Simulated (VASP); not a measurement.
Set up this calculation in VASP 6.6.1, as the native input.

| Property | Result |
| --- | --- |
| Task | single point |
| Functional | LDA |
| Potentials or basis | VASP PAW LDA potentials, release 64 (Mn_pv) |
| Cutoff | 520 eV |
| k mesh | 10 × 10 × 10 |
| Occupations | fermi-dirac, width 0.136057 eV |
| Spin | no spin polarisation |
| Dipole correction | no |
| Further INCAR settings | ALGO = Normal; EDIFF = 1e-06; NBANDS = 20 |

The structure of Mn lies in POSCAR:

```
Mn
1.0
    0.0000000000      2.4150672466      2.4150672466
    2.4150672466      0.0000000000      2.4150672466
    2.4150672466      2.4150672466      0.0000000000
Mn
2
Direct
    0.0000000000      0.0000000000      0.0000000000
    0.2500000000      0.2500000000      0.2500000000
```

One way to write it, as run:

INCAR

```
SYSTEM = Mn
PREC     = Accurate       ! precision mode
ENCUT    = 520            ! plane-wave cutoff, eV
EDIFF    = 1E-6           ! SCF threshold, eV
ISMEAR   = -1             ! smearing method
SIGMA    = 0.13605693000000002 ! smearing width, eV
LREAL    = .False.        ! projectors in reciprocal space
LASPH    = .True.         ! aspherical terms in the spheres
NELM     = 80             ! most SCF steps
ALGO     = Normal         ! electronic algorithm
ISIF     = 2              ! what is computed and relaxed
LWAVE    = .False.        ! write WAVECAR
LCHARG   = .False.        ! write CHGCAR
GGA      = CA             ! functional
NBANDS   = 20             ! bands
```

KPOINTS

```
Automatic mesh
0
Gamma
  10 10 10
  0 0 0
```

Potentials or basis: VASP PAW LDA potentials, release 64 (Mn_pv).

Command:

```bash
$ cat potpaw_LDA.64/Mn_pv/POTCAR > POTCAR
$ mpirun -np 1 vasp_std > vasp.out
```

It gave:

- Pressure: 1.2 GPa
- Band gap on the k mesh: zero (band 13 reaches 7.10 eV, above the bottom of band 14 at 6.39 eV)

Caveat: the run has no spin polarisation.

Wall time 70 s on 1 thread of Intel Xeon 8259CL, with other jobs on the host, peak memory 0.15 GiB.
